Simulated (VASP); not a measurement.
# CoH4 (P-1) in VASP: relaxation of cell and atoms with PBE

Aim: the relaxation of cell and atoms of CoH4 with PBE.

All numbers are computed with VASP 6.6.1; they aren't measurements. Logs are shortened: lines on timing, memory, paths and dates and some standing lists are left out, and cuts for length are marked.

### Step 1. The cell of the first run

The typed cell holds 10 atoms: a = 2.513 Å, b = 2.514 Å, c = 9.617 Å, α = 92.05°, β = 92.16°, γ = 94.32°.

### Step 2. Relaxation of cell and atoms, PBE

File INCAR:

```
PREC = Accurate
ENCUT = 690
EDIFF = 1E-7
ISMEAR = 0
SIGMA = 0.1
LREAL = F
LASPH = T
NELM = 120
ALGO = Normal
ISIF = 3
LWAVE = F
LCHARG = F
GGA = PE
IBRION = 2
NSW = 90
EDIFFG = -0.04
GGA_COMPAT = F
NELMIN = 4
```

File KPOINTS:

```
regular mesh
0
Gamma
  6 6 2
```

File POSCAR:

```
CoH4
1.0
    2.5132738494      0.0000000000      0.0000000000
   -0.1893318572      2.5066901121      0.0000000000
   -0.3623912505     -0.3729950580      9.6030716325
Co H
2 8
Direct
    0.2481791603      0.2290011626      0.7500461220
    0.7518208397      0.7709988374      0.2499538780
    0.2646145567      0.7447231801      0.8563605974
    0.2683268346      0.7868479730      0.3562960456
    0.2353075507      0.7552593430      0.1436152110
    0.2316259559      0.7131891857      0.6437303750
    0.7353854433      0.2552768199      0.1436394026
    0.7316731654      0.2131520270      0.6437039544
    0.7646924493      0.2447406570      0.8563847890
    0.7683740441      0.2868108143      0.3562696250
```

Potentials or basis: VASP PAW PBE potentials, release 64 (Co_sv, H).

Started as:

```sh
$ cat potpaw_PBE.64/Co_sv/POTCAR potpaw_PBE.64/H/POTCAR > POTCAR
$ mpirun -np 1 vasp_std > vasp.out
```

OUTCAR:

```text
PREC = Accurate
   ENCUT = 690
   EDIFF = 1E-7
   ISMEAR = 0
   LREAL = F
   LASPH = T
   NELM = 120
   ISIF = 3
   GGA = PE
   IBRION = 2
   NSW = 90
   EDIFFG = -0.04
   NELMIN = 4

 ion  position               nearest neighbor table
   1  0.248  0.229  0.750-   3 1.62   8 1.62   9 1.62   9 1.62   6 1.62   8 1.62   6 1.62   3 1.62

   2  0.752  0.771  0.250-   7 1.62   4 1.62   5 1.62   5 1.62  10 1.62   4 1.62  10 1.62   7 1.62

   3  0.265  0.745  0.856-   1 1.62   1 1.62
   4  0.268  0.787  0.356-   2 1.62   2 1.62
   5  0.235  0.755  0.144-   2 1.62   2 1.62
   6  0.232  0.713  0.644-   1 1.62   1 1.62
   7  0.735  0.255  0.144-   2 1.62   2 1.62
   8  0.732  0.213  0.644-   1 1.62   1 1.62
   9  0.765  0.245  0.856-   1 1.62   1 1.62
  10  0.768  0.287  0.356-   2 1.62   2 1.62

  LATTYP: Found a triclinic cell.
 ALAT       =     3.4182161578
 B/A-ratio  =     0.7352588992
 C/A-ratio  =     2.8134975828
 COS(alpha) =     0.0376817995
 COS(beta)  =     0.0540605872
 COS(gamma) =     0.6798698166

  Lattice vectors:

 A1 = (   2.3239419922,   2.5066901121,   0.0000000000)
 A2 = (   2.5132738494,   0.0000000000,   0.0000000000)
 A3 = (   0.3623912505,   0.3729950580,  -9.6030716325)

Analysis of symmetry for initial positions (statically):
=====================================================================
 Subroutine PRICEL returns:
 Original cell was already a primitive cell.

 Routine SETGRP: Setting up the symmetry group for a
 triclinic supercell.

 Subroutine GETGRP returns: Found  2 space group operations
 (whereof  2 operations were pure point group operations)
 out of a pool of  2 trial point group operations.

The static configuration has the point symmetry S_2 .

Analysis of symmetry for dynamics (positions and initial velocities):
=====================================================================
 Subroutine PRICEL returns:
 Original cell was already a primitive cell.

 Routine SETGRP: Setting up the symmetry group for a
 triclinic supercell.

 Subroutine GETGRP returns: Found  2 space group operations
 (whereof  2 operations were pure point group operations)
 out of a pool of  2 trial point group operations.

The dynamic configuration has the point symmetry S_2 .

 Subroutine INISYM returns: Found  2 space group operations
 (whereof  2 operations are pure point group operations),
 and found     1 'primitive' translations

----------------------------------------------------------------------------------------
[... 114 lines left out ...]
   NFREE  =      1    steps in history (QN), initial steepest desc. (CG)
   ISIF   =      3    stress and relaxation
   ISYM   =      2    0-nonsym 1-usesym 2-fastsym
   POTIM  = 0.5000    time-step for ionic-motion
   TEBEG  =    0.0;   TEEND  =   0.0 temperature during run
   PSTRESS=    0.0 pullay stress
   NELECT =      42.0000    total number of electrons
   NUPDOWN=      -1.0000    fix difference up-down
   EMIN   =  10.00;   EMAX   =-10.00  energy-range for DOS
   EFERMI =   0.00;   METHOD = LEGACY
   ISMEAR =     0;   SIGMA  =   0.10  broadening in eV -4-tet -1-fermi 0-gaus
   EFERMI_NEDOS =   21; number of points for ismear=-14 and -15
   IALGO  =     38    algorithm
   IMIX   =      4    mixing-type and parameters
     AMIX     =   0.40;   BMIX     =  1.00
     AMIX_MAG =   1.60;   BMIX_MAG =  1.00
  volume/ion in A,a.u.               =       6.05        40.83
  Fermi-wavevector in a.u.,A,eV,Ry     =   1.449576  2.739302 28.589530  2.101271
  Thomas-Fermi vector in A             =   2.567287
   LORBIT       =      0    0 simple, 1 ext, 2 COOP (PROOUT), +10 PAW based schemes
   GGA     = PE    functional components
   LHFCALC =     F    Hartree Fock is set to
   AEXX    =    0.0000 exact exchange contribution
   IVDW    =     0    specifies the selected vdW correction
   LEPSILON=     F    determine dielectric tensor
   LRPA    =     F    only Hartree local field effects (RPA)
 conjugate gradient relaxation of ions
 non-spin polarized calculation
 Gauss-broadening in eV      SIGMA  =   0.10
  energy-cutoff  :      690.00
  volume of cell :       60.50
 maximum number of plane-waves:      2520
 NGX is ok and might be reduce to    24
   NGX = 11   NGY = 11   NGZ = 41

--------------------------------------- Ionic step        1  -------------------------------------------

 number of electron      42.0000028 magnetization

 Free energy of the ion-electron system (eV)
  ---------------------------------------------------
  ext. energy  EPLUGINS =         0.00000000
  ---------------------------------------------------
  free energy    TOTEN  =       -39.61694418 eV

  energy without entropy =      -39.60528226  energy(sigma->0) =      -39.61111322

------------------------ aborting loop because EDIFF is reached ----------------------------------------

  FORCE on cell =-STRESS in cart. coord.  units (eV):
  Direction    XX          YY          ZZ          XY          YZ          ZX
  --------------------------------------------------------------------------------------
  -------------------------------------------------------------------------------------
  Total        1.6680928      1.9210803     -0.2116743      1.8040237      0.0053960      0.0013810
  in kB       44.1753667     50.8751242     -5.6056775     47.7751635      0.1429007      0.0365722
  external PRESSURE =      29.8149378 kB  Pullay stress =       0.0000000 kB
[... 31 lines left out ...]
--------------------------------------- Ionic step        2  -------------------------------------------

 number of electron      42.0000057 magnetization

 E-fermi :   3.3406     XC(G=0): -10.0321

 val. band max:        3.2941217784   @ k =   0.5000   0.5000   0.0000
 cond. band min:       3.3825481888   @ k =  -0.3333   0.1667   0.5000
 fundamental gap:      0.0884264104
 Fermi energy:         3.3406238872

 k-point     1 :       0.0000    0.0000    0.0000
  band No.  band energies     occupation
      1     -91.8409      2.00000
      2     -91.8409      2.00000
      3     -55.1138      2.00000
      4     -55.1138      2.00000
      5     -55.0693      2.00000
      6     -55.0692      2.00000
[... 842 lines left out ...]
--------------------------------------- Ionic step        5  -------------------------------------------

 number of electron      42.0000055 magnetization

 Free energy of the ion-electron system (eV)
  ---------------------------------------------------
  ext. energy  EPLUGINS =         0.00000000
  ---------------------------------------------------
  free energy    TOTEN  =       -39.71485811 eV

  energy without entropy =      -39.70894879  energy(sigma->0) =      -39.71190345

 E-fermi :   3.1881     XC(G=0):  -9.9711

 val. band max:        3.1098867720   @ k =   0.3333   0.1667  -0.0000
 cond. band min:       3.2699866422   @ k =   0.3333   0.1667   0.5000
 fundamental gap:      0.1600998701
 Fermi energy:         3.1880581085

 k-point     1 :       0.0000    0.0000    0.0000
  band No.  band energies     occupation
      1     -92.0029      2.00000
      2     -92.0029      2.00000
      3     -55.2809      2.00000
      4     -55.2808      2.00000
      5     -55.2686      2.00000
      6     -55.2685      2.00000
[... 748 lines left out ...]
  FREE ENERGIE OF THE ION-ELECTRON SYSTEM (eV)
  ---------------------------------------------------
  free  energy   TOTEN  =       -39.7148581131 eV

  energy  without entropy=      -39.7089487879  energy(sigma->0) =      -39.71190345

 reached required accuracy - stopping structural energy minimisation
```

Wall time 6.7 min (1 thread of Intel Xeon Platinum 8259CL at 2.50GHz (Skylake/Cascade Lake), shared host); peak memory 0.25 GiB.

Results:

```
Free energy                           : -39.7149 eV
Relaxed volume                        : 6.23 Å³/atom
Relaxed cell                          : a = 2.562 Å, b = 2.562 Å, c = 9.518 Å, α = 92.25°, β = 92.36°, γ = 90.77°
Space group after relaxing (to 0.1 Å) : P-1 (No. 2)
Energy gained by relaxing             : 9.8 meV/atom
Ionic steps                           : 5
Pressure after relaxing               : -0.6 GPa
Largest force after relaxing          : 0.004 eV/Å
Band gap on the k mesh                : zero (bands 21 and 22 overlap by 2.65 eV)
```

Forces in eV/Å, atoms in the order of the input:
```
Co   0.000  0.001 -0.001
Co   0.000 -0.001  0.001
H    0.001 -0.001 -0.003
H   -0.001  0.001 -0.004
H    0.000  0.000  0.004
H    0.000  0.000  0.003
H   -0.001  0.001  0.003
H    0.001 -0.001  0.004
H    0.000  0.000 -0.004
H    0.000  0.000 -0.003
```

Stress tensor (GPa, compression positive):
```
-0.91  0.67  0.01
 0.67 -0.79  0.01
 0.01  0.01 -0.11
```

Step by step:
| step | energy change (eV) | largest force (eV/Å) | pressure (GPa) | volume (Å³) |
| --- | --- | --- | --- | --- |
| 1 | 0.0000 | 0.0198 | 2.98 | 60.50 |
| 2 | -0.0499 | 0.0718 | 0.65 | 61.48 |
| 3 | -0.0746 | 0.1570 | -3.39 | 63.37 |
| 4 | -0.0768 | 0.1398 | -2.54 | 62.94 |
| 5 | -0.0979 | 0.0042 | -0.61 | 62.35 |

Final structure:
```
Co H
1.0
     2.56041    0.07936    0.00013
    -0.11373    2.55909    0.00023
    -0.38048   -0.39220    9.50204
Co H
2 8
Direct
  0.24819 0.22893 0.75004
  0.75181 0.77107 0.24996
  0.26451 0.74452 0.85516
  0.26809 0.78673 0.35509
  0.23556 0.75539 0.14483
  0.23177 0.71340 0.64493
  0.73549 0.25548 0.14484
  0.73191 0.21327 0.64491
  0.76444 0.24461 0.85517
  0.76823 0.28660 0.35507
```

Caveat: the k points lie up to 0.41 Å⁻¹ apart in the final cell, too coarse for converged energies and pressures of a metal; the run has no spin polarisation. Spin polarisation is off, so any magnetic state and its effect on volume and gap are missing.

The gap in the log of VASP goes by the Fermi energy; the results here count the filled bands.